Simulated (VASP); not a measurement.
# AlN in VASP: a series of runs

Runs on AlN. Level: PBE+D3(BJ). Tasks: single point.

Everything below comes from runs of VASP 6.6.1. Logs are shortened: lines on timing, memory, paths and dates and some standing lists are left out, and cuts for length are marked.

### 1 The cell of the first run

The cell holds a slab with vacuum, 4 atoms: a = 3.121 Å, b = 3.121 Å, c = 17.500 Å, α = 90.00°, β = 90.00°, γ = 120.00°.

### 2 Single point, PBE+D3(BJ) (layers slid over each other)

Input file INCAR:

```
SYSTEM = AlN
PREC = Accurate
ENCUT = 520
EDIFF = 1E-6
ISMEAR = 0
SIGMA = 0.05
LREAL = .FALSE.
LASPH = .TRUE.
NELM = 120
ALGO = Normal
ISIF = 2
LWAVE = .FALSE.
LCHARG = .FALSE.
LDIPOL = .TRUE.
IDIPOL = 3
DIPOL = 0.5 0.5 0.372
GGA = PE
IVDW = 12
NBANDS = 16
GGA_COMPAT = .FALSE.
NELMDL = -8
```

Input file KPOINTS:

```
regular mesh
0
G
  9 9 1
  0 0 0
```

Input file POSCAR:

```
AlN
1.0
    3.1210850460      0.0000000000      0.0000000000
   -1.5605425230      2.7029389372      0.0000000000
    0.0000000000      0.0000000000     17.5000000000
Al N
2 2
Direct
    0.3333333333      0.6666666667      0.2571428571
    0.5000000000      0.6666666667      0.4868571429
    0.6666666667      0.3333333333      0.2571428571
    0.8333333333      0.3333333333      0.4868571429
```

Potentials or basis: VASP PAW PBE potentials, release 64 (Al, N).

Launch:

```bash
$ cat potpaw_PBE.64/Al/POTCAR potpaw_PBE.64/N/POTCAR > POTCAR
$ mpirun -np 1 vasp_std > vasp.out
```

OUTCAR:

```text
SYSTEM = AlN
   PREC = Accurate
   ENCUT = 520
   EDIFF = 1E-6
   ISMEAR = 0
   LREAL = .FALSE.
   LASPH = .TRUE.
   NELM = 120
   ISIF = 2
   GGA = PE
   IVDW = 12
   NELMDL = -8
 IVDW          = 12

 ion  position               nearest neighbor table
   1  0.333  0.667  0.257-   3 1.80   3 1.80   3 1.80
   2  0.500  0.667  0.487-   4 1.80   4 1.80   4 1.80
   3  0.667  0.333  0.257-   1 1.80   1 1.80   1 1.80
   4  0.833  0.333  0.487-   2 1.80   2 1.80   2 1.80

  LATTYP: Found a hexagonal cell.
 ALAT       =     3.1210850460
 C/A-ratio  =     5.6070243976

  Lattice vectors:

 A1 = (   3.1210850460,   0.0000000000,   0.0000000000)
 A2 = (  -1.5605425230,   2.7029389372,   0.0000000000)
 A3 = (   0.0000000000,   0.0000000000,  17.5000000000)

Analysis of symmetry for initial positions (statically):
=====================================================================
 Subroutine PRICEL returns:
 Original cell was already a primitive cell.

 Routine SETGRP: Setting up the symmetry group for a
 hexagonal supercell.

 Subroutine GETGRP returns: Found  2 space group operations
 (whereof  1 operations were pure point group operations)
 out of a pool of 24 trial point group operations.

The static configuration has the point symmetry C_1 .
 The point group associated with its full space group is C_2 .

Analysis of symmetry for dynamics (positions and initial velocities):
=====================================================================
 Subroutine PRICEL returns:
 Original cell was already a primitive cell.

 Routine SETGRP: Setting up the symmetry group for a
 hexagonal supercell.

 Subroutine GETGRP returns: Found  2 space group operations
 (whereof  1 operations were pure point group operations)
 out of a pool of 24 trial point group operations.

The dynamic configuration has the point symmetry C_1 .
 The point group associated with its full space group is C_2 .

 Subroutine INISYM returns: Found  2 space group operations
 (whereof  1 operations are pure point group operations),
 and found     1 'primitive' translations

----------------------------------------------------------------------------------------

                                     Primitive cell

  volume of cell :     147.6318

  direct lattice vectors                    reciprocal lattice vectors
     3.121085046  0.000000000  0.000000000     0.320401394  0.184983831  0.000000000
    -1.560542523  2.702938937  0.000000000     0.000000000  0.369967662  0.000000000
     0.000000000  0.000000000 17.500000000     0.000000000  0.000000000  0.057142857

  length of vectors
     3.121085046  3.121085046 17.500000000     0.369967662  0.369967662  0.057142857

  position of ions in fractional coordinates (direct lattice)
     0.333333333  0.666666667  0.257142857
     0.500000000  0.666666667  0.486857143
     0.666666667  0.333333333  0.257142857
     0.833333333  0.333333333  0.486857143

  ion indices of the primitive-cell ions
   primitive index   ion index
                 1           1
                 2           2
                 3           3
                 4           4

----------------------------------------------------------------------------------------

 KPOINTS: regular mesh

Automatic generation of k-mesh.
 Grid dimensions read from file:
 generate k-points for:    9    9    1

 Generating k-lattice:

  Cartesian coordinates                     Fractional coordinates (reciprocal lattice)
     0.035600155  0.020553759  0.000000000     0.111111111 -0.000000000  0.000000000
     0.000000000  0.041107518  0.000000000     0.000000000  0.111111111  0.000000000
     0.000000000  0.000000000  0.057142857     0.000000000  0.000000000  1.000000000

  Length of vectors
     0.041107518  0.041107518  0.057142857

  Shift w.r.t. Gamma in fractional coordinates (k-lattice)
     0.000000000  0.000000000  0.000000000

 Subroutine IBZKPT returns following result:
 ===========================================

 Found     25 irreducible k-points:

 Following reciprocal coordinates:
            Coordinates               Weight
  0.000000  0.000000  0.000000      1.000000
  0.111111 -0.000000  0.000000      4.000000
  0.000000  0.111111  0.000000      2.000000
  0.222222 -0.000000  0.000000      4.000000
  0.000000  0.222222  0.000000      2.000000
  0.333333  0.000000  0.000000      4.000000
[... 16 lines left out ...]
 -0.222222 -0.444444  0.000000      4.000000
  0.444444  0.333333  0.000000      4.000000
   k-points           NKPTS =     25   k-points in BZ     NKDIM =     25   number of bands    NBANDS=     16
   number of dos      NEDOS =    301   number of ions     NIONS =      4
   total plane-waves  NPLWV =  80640
   dimension x,y,z NGX =    24 NGY =   24 NGZ =  140
   dimension x,y,z NGXF=    48 NGYF=   48 NGZF=  280
   ions per type =               2   2
   NGX,Y,Z   is equivalent  to a cutoff of  12.78, 12.78, 13.30 a.u.
   NGXF,Y,Z  is equivalent  to a cutoff of  25.57, 25.57, 26.60 a.u.
 SYSTEM =  AlN
   PREC   = accura    normal or accurate (medium, high low for compatibility)
   ISTART =      0    job   : 0-new  1-cont  2-samecut
   ICHARG =      2    charge: 1-file 2-atom 10-const
   ISPIN  =      1    spin polarized calculation?
   LNONCOLLINEAR =      F non collinear calculations
   LSORBIT =      F    spin-orbit coupling
   LASPH  =      T    aspherical Exc in radial PAW
   ENCUT  =  520.0 eV  38.22 Ry    6.18 a.u.   5.80  5.80 32.54*2*pi/ulx,y,z
   NELM   =    120;   NELMIN=  2; NELMDL= -8     # of ELM steps
   EDIFF  = 0.1E-05   stopping-criterion for ELM
   LREAL  =      F    real-space projection
   EDIFFG = 0.1E-04   stopping-criterion for IOM
   NSW    =      0    number of steps for IOM
   IBRION =     -1    ionic relax: 0-MD 1-quasi-New 2-CG
   NFREE  =      0    steps in history (QN), initial steepest desc. (CG)
   ISIF   =      2    stress and relaxation
   ISYM   =      2    0-nonsym 1-usesym 2-fastsym
   POTIM  = 0.5000    time-step for ionic-motion
   TEBEG  =    0.0;   TEEND  =   0.0 temperature during run
   PSTRESS=    0.0 pullay stress
   NELECT =      16.0000    total number of electrons
   NUPDOWN=      -1.0000    fix difference up-down
   EMIN   =  10.00;   EMAX   =-10.00  energy-range for DOS
   EFERMI =   0.00;   METHOD = LEGACY
   ISMEAR =     0;   SIGMA  =   0.05  broadening in eV -4-tet -1-fermi 0-gaus
   EFERMI_NEDOS =   21; number of points for ismear=-14 and -15
   IALGO  =     38    algorithm
   IMIX   =      4    mixing-type and parameters
     AMIX     =   0.40;   BMIX     =  1.00
     AMIX_MAG =   1.60;   BMIX_MAG =  1.00
  volume/ion in A,a.u.               =      36.91       249.07
  Fermi-wavevector in a.u.,A,eV,Ry     =   0.780527  1.474983  8.288984  0.609223
  Thomas-Fermi vector in A             =   1.883857
   LORBIT       =      0    0 simple, 1 ext, 2 COOP (PROOUT), +10 PAW based schemes
   GGA     = PE    functional components
   LHFCALC =     F    Hartree Fock is set to
   AEXX    =    0.0000 exact exchange contribution
   IVDW    =    12    specifies the selected vdW correction
   LEPSILON=     F    determine dielectric tensor
   LRPA    =     F    only Hartree local field effects (RPA)
 non-spin polarized calculation
 Gauss-broadening in eV      SIGMA  =   0.05
  energy-cutoff  :      520.00
  volume of cell :      147.63
 maximum number of plane-waves:      4006
   NGX = 11   NGY = 11   NGZ = 65

 dipolmoment           0.000000      0.000000      0.000043 electrons x Angstroem

 number of electron      15.9999998 magnetization

 dipolmoment           0.000000      0.000000     -0.000001 electrons x Angstroem

 Free energy of the ion-electron system (eV)
  ---------------------------------------------------
  ext. energy  EPLUGINS =         0.00000000
  ---------------------------------------------------
  free energy    TOTEN  =       -27.73118419 eV

  energy without entropy =      -27.73118419  energy(sigma->0) =      -27.73118419

 E-fermi :  -1.7652     XC(G=0):  -4.2969

 val. band max:       -1.9742853188   @ k =   0.3333   0.3333   0.0000
 cond. band min:       0.4093898278   @ k =   0.0000   0.0000   0.0000
 fundamental gap:      2.3836751465
 Fermi energy:        -1.7652483487

 k-point     1 :       0.0000    0.0000    0.0000
  band No.  band energies     occupation
      1     -15.8294      2.00000
      2     -15.7754      2.00000
      3      -4.7615      2.00000
      4      -4.0030      2.00000
      5      -2.8196      2.00000
      6      -2.8167      2.00000
[... 8 lines left out ...]
     15       6.0760      0.00000
     16       8.1141      0.00000

 k-point     2 :       0.1111   -0.0000    0.0000
  band No.  band energies     occupation
      1     -15.6964      2.00000
      2     -15.6442      2.00000
      3      -4.5865      2.00000
      4      -3.8577      2.00000
      5      -3.4763      2.00000
      6      -3.4173      2.00000
[... 8 lines left out ...]
     15       6.2404      0.00000
     16       8.2190      0.00000

 k-point     3 :       0.0000    0.1111    0.0000
  band No.  band energies     occupation
      1     -15.6964      2.00000
      2     -15.6442      2.00000
      3      -4.5865      2.00000
      4      -3.8570      2.00000
      5      -3.4797      2.00000
      6      -3.4158      2.00000
[... 8 lines left out ...]
     15       6.2402      0.00000
     16       8.2204      0.00000

 k-point     4 :       0.2222   -0.0000    0.0000
  band No.  band energies     occupation
      1     -15.3308      2.00000
      2     -15.2844      2.00000
      3      -4.8156      2.00000
      4      -4.7290      2.00000
      5      -4.0525      2.00000
      6      -3.3940      2.00000
[... 8 lines left out ...]
     15       6.5429      0.00000
     16       7.4479      0.00000

 k-point     5 :       0.0000    0.2222    0.0000
  band No.  band energies     occupation
      1     -15.3309      2.00000
      2     -15.2843      2.00000
      3      -4.8204      2.00000
      4      -4.7252      2.00000
      5      -4.0537      2.00000
      6      -3.3934      2.00000
[... 8 lines left out ...]
     15       6.5191      0.00000
     16       7.4751      0.00000

 k-point     6 :       0.3333    0.0000    0.0000
  band No.  band energies     occupation
      1     -14.8482      2.00000
      2     -14.8112      2.00000
      3      -6.0819      2.00000
      4      -5.9931      2.00000
      5      -3.3934      2.00000
      6      -3.3743      2.00000
[... 8 lines left out ...]
     15       6.3455      0.00000
     16       7.4483      0.00000
[... 267 lines left out ...]
 k-point    21 :      -0.4444    0.2222    0.0000
  band No.  band energies     occupation
      1     -14.6194      2.00000
      2     -14.5875      2.00000
      3      -6.1165      2.00000
      4      -6.0274      2.00000
      5      -4.3364      2.00000
      6      -4.2860      2.00000
[... 8 lines left out ...]
     15       6.9268      0.00000
     16       7.1480      0.00000

 k-point    22 :       0.3333    0.2222    0.0000
  band No.  band energies     occupation
      1     -14.3272      2.00000
      2     -14.3022      2.00000
      3      -6.4399      2.00000
      4      -6.3502      2.00000
      5      -4.9034      2.00000
      6      -4.8447      2.00000
[... 8 lines left out ...]
     15       7.2272      0.00000
     16       7.9646      0.00000

 k-point    23 :      -0.2222   -0.4444    0.0000
  band No.  band energies     occupation
      1     -14.3277      2.00000
      2     -14.3015      2.00000
      3      -6.4458      2.00000
      4      -6.3454      2.00000
      5      -4.9024      2.00000
      6      -4.8451      2.00000
[... 8 lines left out ...]
     15       7.2091      0.00000
     16       7.9648      0.00000

 k-point    24 :       0.4444    0.3333    0.0000
  band No.  band energies     occupation
      1     -14.3269      2.00000
      2     -14.3026      2.00000
      3      -6.4391      2.00000
      4      -6.3498      2.00000
      5      -4.9062      2.00000
      6      -4.8429      2.00000
[... 8 lines left out ...]
     15       7.2628      0.00000
     16       7.9332      0.00000

 [... further k-points ...]

------------------------ aborting loop because EDIFF is reached ----------------------------------------

 vacuum level on the upper side and lower side of the slab       (xc-potential included)        -0.157        -0.158

 Edisp (eV)   -0.49186

 E8    (eV) :    -0.1966

  FORCE on cell =-STRESS in cart. coord.  units (eV):
  Direction    XX          YY          ZZ          XY          YZ          ZX
  --------------------------------------------------------------------------------------
  -------------------------------------------------------------------------------------
  Total      -0.14180    -0.18589    -0.21079     0.00000     0.00000     0.15590
  in kB      -1.53884    -2.01735    -2.28757     0.00000     0.00000     1.69196
  external pressure =       -1.95 kB  Pullay stress =        0.00 kB

 VOLUME and BASIS-vectors are now :
 -----------------------------------------------------------------------------
  energy-cutoff  :      520.00
  volume of cell :      147.63
      direct lattice vectors                 reciprocal lattice vectors
     3.121085046  0.000000000  0.000000000     0.320401394  0.184983831  0.000000000
    -1.560542523  2.702938937  0.000000000     0.000000000  0.369967662  0.000000000
     0.000000000  0.000000000 17.500000000     0.000000000  0.000000000  0.057142857

 POSITION                                       TOTAL-FORCE (eV/Angst)
 -----------------------------------------------------------------------------------
     -0.00000      1.80196      4.50000        -0.012496     -0.004449      0.067063
      0.52018      1.80196      8.52000         0.012496     -0.004449     -0.067063
      1.56054      0.90098      4.50000        -0.026237      0.004449     -0.022438
      2.08072      0.90098      8.52000         0.026237      0.004449      0.022438
 -----------------------------------------------------------------------------------
    total drift:                               -0.000001     -0.000033     -0.000011

  FREE ENERGIE OF THE ION-ELECTRON SYSTEM (eV)
  ---------------------------------------------------
  free  energy   TOTEN  =       -28.2230485287 eV

  energy  without entropy=      -28.2230485287  energy(sigma->0) =      -28.22304853

 vacuum level on the upper side and lower side of the slab         3.099         3.098
```

Wall time 44 s (1 thread of Intel Xeon 8481C, shared host); peak memory 0.29 GiB.

Results:

```
Free energy                : -28.2230 eV
Largest force              : 0.068 eV/Å
Band gap on the k mesh     : 2.38 eV (least direct gap 3.22 eV)
Dispersion energy per atom : -0.123 eV
```

Forces in eV/Å, atoms in the order of the input:
```
Al  -0.012 -0.004  0.067
Al   0.012 -0.004 -0.067
N   -0.026  0.004 -0.022
N    0.026  0.004  0.022
```

Caveat: the cell differs from its parent crystal (layers slid over each other).

### 3 Single point, PBE+D3(BJ) (layers slid over each other)

Input file INCAR:

```
SYSTEM = AlN
PREC = Accurate ; ENCUT = 520
EDIFF = 1E-6 ; ISMEAR = 0
SIGMA = 0.05 ; LREAL = .False.
LASPH = .True. ; NELM = 120
ALGO = Normal ; ISIF = 2
LWAVE = .False. ; LCHARG = .False.
LDIPOL = .True. ; IDIPOL = 3
DIPOL = 0.5 0.5 0.391 ; GGA = PE
IVDW = 12 ; NBANDS = 16
GGA_COMPAT = .False. ; NELMDL = -8
```

Input file KPOINTS:

```
regular mesh
0
Gamma
  9 9 1
  0 0 0
```

Input file POSCAR:

```
AlN
1.0
    3.1210850460      0.0000000000      0.0000000000
   -1.5605425230      2.7029389372      0.0000000000
    0.0000000000      0.0000000000     17.5000000000
Al N
2 2
Direct
    0.3333333333      0.6666666667      0.2571428571
    0.6666666667      0.6666666667      0.5257142857
    0.6666666667      0.3333333333      0.2571428571
    1.0000000000      0.3333333333      0.5257142857
```

Potentials or basis: VASP PAW PBE potentials, release 64 (Al, N).

Launch:

```bash
$ cat potpaw_PBE.64/Al/POTCAR potpaw_PBE.64/N/POTCAR > POTCAR
$ mpirun -np 1 vasp_std > vasp.out
```

It took 88 s on 1 thread of Intel Xeon 8481C, shared host; peak memory 0.28 GiB.

Results (log left out):

```yaml
Free_energy: -28.1893 eV
Largest_force: 0.059 eV/Å
Band_gap_on_the_k_mesh: 2.54 eV (least direct gap 3.27 eV)
Dispersion_energy_per_atom: -0.111 eV
```

Forces on the atoms (eV/Å):
```
Al  -0.003 -0.003  0.059
Al   0.003 -0.003 -0.059
N   -0.005  0.003  0.005
N    0.005  0.003 -0.005
```

Levels at points of the mesh, in eV from the valence-band top:
```
           k point  band 6  band 7  band 8  band 9  band 10  band 11
(0.00, 0.00, 0.00)   -0.74   -0.74   -0.74    2.54     3.50     4.89
```

Caveat: the cell differs from its parent crystal (layers slid over each other).
